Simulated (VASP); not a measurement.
# NiO (Imm2) in VASP: further runs

NiO is run at these levels: r2SCAN+U; tasks: single point.

Everything below comes from runs of VASP 6.6.1. Logs are shortened: lines on timing, memory, paths and dates and some standing lists are left out, and cuts for length are marked.

## Step 1: The cell of the first run

Symmetry: Imm2, No. 44, orthorhombic system. Conventional cell: a = 2.987 Å, b = 4.224 Å, c = 2.987 Å, α = 90.00°, β = 90.00°, γ = 90.00°. Ni (site symmetry mm2) has 6 O at 1.98 to 2.26 Å within 2.6 Å. O (site symmetry mm2) has 6 Ni at 1.98 to 2.26 Å within 2.6 Å.

## Step 2: Single point, r2SCAN+U, collinear spin, ferromagnetic start

POSCAR

```
NiO
1.0
    0.0000000000      2.1120146539      2.1120146539
    2.1120146539      0.0000000000      2.1120146539
    2.1120146539      2.1120146539      0.0000000000
Ni O
1 1
Direct
    0.0669604048      0.0000000000      0.0000000000
    0.5000000000      0.5000000000      0.5000000000
```

INCAR.step1

```
PREC = Accurate
ENCUT = 520
ISMEAR = 0
SIGMA = 0.05
LREAL = F
LASPH = T
NELM = 150
ISPIN = 2
MAGMOM = 1.96 0.17
LMAXMIX = 4
LDAU = T
LDAUTYPE = 2
LDAUL = 2 -1
LDAUU = 6.2 0
LDAUJ = 0 0
NBANDS = 19
GGA = PE
ALGO = Normal
EDIFF = 1E-4
LWAVE = T
LCHARG = F
```

INCAR.step2

```
PREC = Accurate
ENCUT = 520
EDIFF = 1E-6
ISMEAR = 0
SIGMA = 0.05
LREAL = F
LASPH = T
NELM = 150
ALGO = Normal
ISIF = 2
LWAVE = F
LCHARG = T
ISPIN = 2
MAGMOM = 1.96 0.17
LORBIT = 11
LMAXMIX = 4
LDAU = T
LDAUTYPE = 2
LDAUL = 2 -1
LDAUU = 6.2 0
LDAUJ = 0 0
LDAUPRINT = 1
METAGGA = R2SCAN
LMIXTAU = T
LELF = T
LVHAR = T
NBANDS = 19
ISTART = 1
```

KPOINTS

```
Automatic mesh
0
Gamma
  10 10 10
```

Potentials or basis: VASP PAW PBE potentials, release 64 (Ni, O).

Run with:

```
$ cat potpaw_PBE.64/Ni/POTCAR potpaw_PBE.64/O/POTCAR > POTCAR
$ cp INCAR.step1 INCAR
$ mpirun -np 1 vasp_std > vasp.out
$ cp INCAR.step2 INCAR
$ mpirun -np 1 vasp_std > vasp.out
```

OUTCAR:

```text
PREC = Accurate
   ENCUT = 520
   EDIFF = 1E-6
   ISMEAR = 0
   LREAL = F
   LASPH = T
   NELM = 150
   ISIF = 2
   ISPIN = 2
   LORBIT = 11
   METAGGA = R2SCAN
   ISTART = 1

 ion  position               nearest neighbor table
   1  0.067  0.000  0.000-   2 1.98   2 1.98   2 2.12   2 2.12   2 2.26   2 2.26
   2  0.500  0.500  0.500-   1 1.98   1 1.98   1 2.12   1 2.12   1 2.26   1 2.26

  LATTYP: Found a face centered cubic cell.
 ALAT       =     4.2240293078

  Lattice vectors:

 A1 = (   0.0000000000,   2.1120146539,   2.1120146539)
 A2 = (   2.1120146539,   0.0000000000,   2.1120146539)
 A3 = (   2.1120146539,   2.1120146539,   0.0000000000)

Analysis of symmetry for initial positions (statically):
=====================================================================
 Subroutine PRICEL returns:
 Original cell was already a primitive cell.

 Routine SETGRP: Setting up the symmetry group for a
 face centered cubic supercell.

 Subroutine GETGRP returns: Found  4 space group operations
 (whereof  4 operations were pure point group operations)
 out of a pool of 48 trial point group operations.

The static configuration has the point symmetry C_2v.

Analysis of symmetry for dynamics (positions and initial velocities):
=====================================================================
 Subroutine PRICEL returns:
 Original cell was already a primitive cell.

 Routine SETGRP: Setting up the symmetry group for a
 face centered cubic supercell.

 Subroutine GETGRP returns: Found  4 space group operations
 (whereof  4 operations were pure point group operations)
 out of a pool of 48 trial point group operations.

The dynamic configuration has the point symmetry C_2v.

Analysis of structural, dynamic, and magnetic symmetry:
[... 176 lines left out ...]
  o =  0.1089  v =  0.0000  0.0000  0.0000  0.0000  0.0000 -0.0000  0.0136 -0.5000 -0.0000  0.8659      0.0000  0.0000  0.0000  0.0000  0.0000  0.0000  0.0000  0.0000  0.0000  0.0000
  o =  0.1178  v =  0.0000  0.0000  0.0000  0.0000  0.0000 -0.0000 -0.0000  0.8660 -0.0000  0.5000      0.0000  0.0000  0.0000  0.0000  0.0000  0.0000  0.0000  0.0000  0.0000  0.0000
  o =  0.9839  v =  0.0000  0.0000  0.0000  0.0000  0.0000 -0.7071  0.0000  0.0000 -0.7071 -0.0000      0.0000  0.0000  0.0000  0.0000  0.0000  0.0000  0.0000  0.0000  0.0000  0.0000
  o =  0.9843  v =  0.0000  0.0000  0.0000  0.0000  0.0000 -0.7071 -0.0000 -0.0000  0.7071  0.0000      0.0000  0.0000  0.0000  0.0000  0.0000  0.0000  0.0000  0.0000  0.0000  0.0000
  o =  0.9851  v =  0.0000  0.0000  0.0000  0.0000  0.0000  0.0000  0.9999  0.0068  0.0000 -0.0118      0.0000  0.0000  0.0000  0.0000  0.0000  0.0000  0.0000  0.0000  0.0000  0.0000
  o =  0.9854  v =  0.7071 -0.0000 -0.0000  0.7071  0.0000  0.0000  0.0000  0.0000  0.0000  0.0000      0.0000  0.0000  0.0000  0.0000  0.0000  0.0000  0.0000  0.0000  0.0000  0.0000
  o =  0.9858  v =  0.7071  0.0000  0.0000 -0.7071 -0.0000  0.0000  0.0000  0.0000  0.0000  0.0000      0.0000  0.0000  0.0000  0.0000  0.0000  0.0000  0.0000  0.0000  0.0000  0.0000
  o =  0.9873  v =  0.0000  0.9988  0.0250  0.0000 -0.0433  0.0000  0.0000  0.0000  0.0000  0.0000      0.0000  0.0000  0.0000  0.0000  0.0000  0.0000  0.0000  0.0000  0.0000  0.0000
  o =  1.0341  v =  0.0000  0.0500 -0.4994  0.0000  0.8649  0.0000  0.0000  0.0000  0.0000  0.0000      0.0000  0.0000  0.0000  0.0000  0.0000  0.0000  0.0000  0.0000  0.0000  0.0000
  o =  1.0380  v =  0.0000 -0.0000 -0.8660  0.0000 -0.5000  0.0000  0.0000  0.0000  0.0000  0.0000      0.0000  0.0000  0.0000  0.0000  0.0000  0.0000  0.0000  0.0000  0.0000  0.0000

 number of electron      16.0000012 magnetization       2.0000001

 Free energy of the ion-electron system (eV)
  ---------------------------------------------------
  ext. energy  EPLUGINS =         0.00000000
  ---------------------------------------------------
  free energy    TOTEN  =       -18.94121407 eV

  energy without entropy =      -18.94121407  energy(sigma->0) =      -18.94121407

 E-fermi :   6.2836     XC(G=0): -13.1609

 val. band max:        5.9517069071   @ k =   0.5000   0.0000   0.0000
 cond. band min:       9.0938292612   @ k =   0.0000   0.0000   0.0000
 fundamental gap:      3.1421223541
 Fermi energy:         6.2835963511

 spin component 1

 k-point     1 :       0.0000    0.0000    0.0000
  band No.  band energies     occupation
      1     -13.4823      1.00000
      2      -0.7928      1.00000
      3      -0.6399      1.00000
      4       0.6511      1.00000
      5       0.6689      1.00000
      6       0.7801      1.00000
[... 1049 lines left out ...]
     18      38.4112      0.00000
     19      40.0156      0.00000

 [... further k-points ...]

------------------------ aborting loop because EDIFF is reached ----------------------------------------

  FORCE on cell =-STRESS in cart. coord.  units (eV):
  Direction    XX          YY          ZZ          XY          YZ          ZX
  --------------------------------------------------------------------------------------
  -------------------------------------------------------------------------------------
  Total       -1.1293402     -0.2548804     -0.2548804      0.0000000     -0.1147295      0.0000000
  in kB      -96.0316962    -21.6733613    -21.6733613      0.0000000     -9.7558474      0.0000000
  external PRESSURE =     -46.4594729 kB  Pullay stress =       0.0000000 kB

 VOLUME and BASIS-vectors are now :
 -----------------------------------------------------------------------------
  energy-cutoff  :      520.00
  volume of cell :       18.84
      direct lattice vectors                 reciprocal lattice vectors
     0.000000000  2.112014654  2.112014654    -0.236740782  0.236740782  0.236740782
     2.112014654  0.000000000  2.112014654     0.236740782 -0.236740782  0.236740782
     2.112014654  2.112014654  0.000000000     0.236740782  0.236740782 -0.236740782

 POSITION                                       TOTAL-FORCE (eV/Angst)
 -----------------------------------------------------------------------------------
      0.00000      0.14142      0.14142        -0.000000     -0.771225     -0.771225
      2.11201      2.11201      2.11201         0.000000      0.771225      0.771225
 -----------------------------------------------------------------------------------
    total drift:                                0.000005      0.012004      0.012004

  FREE ENERGIE OF THE ION-ELECTRON SYSTEM (eV)
  ---------------------------------------------------
  free  energy   TOTEN  =       -18.9412140707 eV

  energy  without entropy=      -18.9412140707  energy(sigma->0) =      -18.94121407

 total charge

# of ion       s       p       d       tot
------------------------------------------
    1        0.344   0.426   8.184   8.954
    2        1.552   3.516   0.000   5.068
--------------------------------------------------
tot          1.896   3.942   8.184  14.022

 magnetization (x)

# of ion       s       p       d       tot
------------------------------------------
    1        0.013   0.016   1.848   1.878
    2        0.014   0.113   0.000   0.127
--------------------------------------------------
tot          0.028   0.129   1.848   2.005
```

OUTCAR.step1:

```text
PREC = Accurate
   ENCUT = 520
   ISMEAR = 0
   LREAL = F
   LASPH = T
[... 1302 lines left out ...]
 -----------------------------------------------------------------------------------
      0.00000      0.14142      0.14142        -0.000000     -0.688592     -0.688592
      2.11201      2.11201      2.11201         0.000000      0.688592      0.688592
 -----------------------------------------------------------------------------------
    total drift:                               -0.000001     -0.000699     -0.000699

  FREE ENERGIE OF THE ION-ELECTRON SYSTEM (eV)
  ---------------------------------------------------
  free  energy   TOTEN  =       -10.0702004778 eV

  energy  without entropy=      -10.0702004777  energy(sigma->0) =      -10.07020048
```

Run time: 9.8 min. Hardware: 1 thread of Intel Xeon 8259CL, shared host; peak memory 0.23 GiB.

Results:

```
Free energy                                           : -18.9412 eV
Pressure                                              : -4.6 GPa
Largest force                                         : 1.091 eV/Å
Band gap on the k mesh                                : 3.14 eV (least direct gap 3.80 eV)
Net moment                                            : 2.00 μB per cell
Site moments                                          : Ni +1.88; O +0.13 μB
Valence electrons inside the program's atomic spheres : Ni 8.95; O 5.07
```

Forces on the atoms (eV/Å):
```
Ni   0.000 -0.771 -0.771
O    0.000  0.771  0.771
```

Eigenvalues of the final occupation matrices:
```tsv
site	spin	trace	eigenvalues
site 1 d	1	5.03	0.99 0.99 0.99 1.03 1.04
site 1 d	2	3.18	0.11 0.12 0.98 0.98 0.99
```

Caveat: the cell differs from its parent crystal (all Ni atoms moved -0.200 Å, as atom 1 towards its neighbour atom 1 (Ni) at 2.987 Å); the stress differs along the axes, from -10 to -2 GPa; the PAW data sets were made with another functional, which shifts forces and pressure a little; a cell with one magnetic atom can't hold antiferromagnetic order, which such compounds often take. The state reached can hang on the start; a lower one may exist.

## Step 3: Single point, r2SCAN+U, collinear spin, ferromagnetic start

POSCAR, as its differences from that of step 2:

```diff
@@ -8,3 +8,3 @@
 Direct
-    0.0669604048      0.0000000000      0.0000000000
+   -0.0502203036      0.0000000000      0.0000000000
     0.5000000000      0.5000000000      0.5000000000
```

INCAR.step1

```
SYSTEM = NiO
  PREC = Accurate
  ENCUT = 520
  ISMEAR = 0
  SIGMA = 0.05
  LREAL = .False.
  LASPH = .True.
  NELM = 150
  ISPIN = 2
  MAGMOM = 1.96 0.17
  LMAXMIX = 4
  LDAU = .True.
  LDAUTYPE = 2
  LDAUL = 2 -1
  LDAUU = 6.2 0
  LDAUJ = 0 0
  NBANDS = 19
  GGA = PE
  ALGO = Normal
  EDIFF = 1E-4
  LWAVE = .True.
  LCHARG = .False.
```

INCAR.step2

```
SYSTEM = NiO
  PREC = Accurate
  ENCUT = 520
  EDIFF = 1E-6
  ISMEAR = 0
  SIGMA = 0.05
  LREAL = .False.
  LASPH = .True.
  NELM = 150
  ALGO = Normal
  ISIF = 2
  LWAVE = .False.
  LCHARG = .False.
  ISPIN = 2
  MAGMOM = 1.96 0.17
  LORBIT = 11
  LMAXMIX = 4
  LDAU = .True.
  LDAUTYPE = 2
  LDAUL = 2 -1
  LDAUU = 6.2 0
  LDAUJ = 0 0
  LDAUPRINT = 1
  METAGGA = R2SCAN
  LMIXTAU = .True.
  NBANDS = 19
  ISTART = 1
```

KPOINTS

```
Automatic mesh
0
Gamma
  10 10 10
  0 0 0
```

Potentials or basis: VASP PAW PBE potentials, release 64 (Ni, O).

Run with:

```
$ cat potpaw_PBE.64/Ni/POTCAR potpaw_PBE.64/O/POTCAR > POTCAR
$ cp INCAR.step1 INCAR
$ mpirun -np 1 vasp_std > vasp.out
$ cp INCAR.step2 INCAR
$ mpirun -np 1 vasp_std > vasp.out
```

Run time: 10 min. Hardware: 1 thread of Intel Xeon 8259CL, shared host; peak memory 0.23 GiB.

It converged, with:

```
Free energy                                           : -18.9887 eV
Pressure                                              : -6.4 GPa
Largest force                                         : 0.798 eV/Å
Band gap on the k mesh                                : 3.16 eV (least direct gap 3.90 eV)
Net moment                                            : 2.00 μB per cell
Site moments                                          : Ni +1.88; O +0.13 μB
Valence electrons inside the program's atomic spheres : Ni 8.93; O 5.06
```

Forces in eV/Å, atoms in the order of the input:
```
Ni   0.000  0.564  0.564
O    0.000 -0.564 -0.564
```

Stress tensor (GPa, compression positive):
```
-9.14  0.00  0.00
 0.00 -4.99 -0.46
 0.00 -0.46 -4.99
```

Levels at points of the mesh, in eV from the valence-band top:
Spin up:
| k point | band 7 | band 8 | band 9 | band 10 | band 11 | band 12 |
| --- | --- | --- | --- | --- | --- | --- |
| (0.00, 0.00, 0.00) | -1.12 | -1.10 | -1.05 | 3.16 | 18.44 | 18.46 |
| (0.50, 0.00, 0.00) | -3.20 | -0.02 | 0.00 | 7.46 | 11.69 | 15.74 |
| (0.00, 0.50, 0.00) | -3.24 | -0.10 | -0.05 | 7.46 | 11.67 | 15.74 |
| (0.50, 0.50, 0.00) | -4.44 | -2.51 | -2.46 | 7.52 | 11.99 | 12.79 |
| (0.00, 0.50, 0.50) | -4.43 | -2.48 | -2.35 | 7.53 | 11.95 | 12.75 |
Spin down:
| k point | band 5 | band 6 | band 7 | band 8 | band 9 | band 10 |
| --- | --- | --- | --- | --- | --- | --- |
| (0.00, 0.00, 0.00) | -1.02 | -0.77 | -0.74 | 3.64 | 4.23 | 4.31 |
| (0.50, 0.00, 0.00) | -2.36 | -1.81 | -1.66 | 6.15 | 6.34 | 7.85 |
| (0.00, 0.50, 0.00) | -2.41 | -1.73 | -1.72 | 5.91 | 6.25 | 8.04 |
| (0.50, 0.50, 0.00) | -3.42 | -2.27 | -2.12 | 4.67 | 4.96 | 8.29 |
| (0.00, 0.50, 0.50) | -3.41 | -2.32 | -1.99 | 4.68 | 4.99 | 8.36 |

Eigenvalues of the final occupation matrices:
```tsv
site	spin	trace	eigenvalues
site 1 d	1	5.03	0.99 0.99 0.99 1.03 1.04
site 1 d	2	3.17	0.11 0.11 0.98 0.98 0.98
```

Caveat: the cell differs from its parent crystal (all Ni atoms moved +0.150 Å, as atom 1 towards its neighbour atom 1 (Ni) at 2.987 Å); the cell stands under tension; the PAW data sets were made with another functional, which shifts forces and pressure a little; a cell with one magnetic atom can't hold antiferromagnetic order, which such compounds often take. A k mesh can miss the band edges.
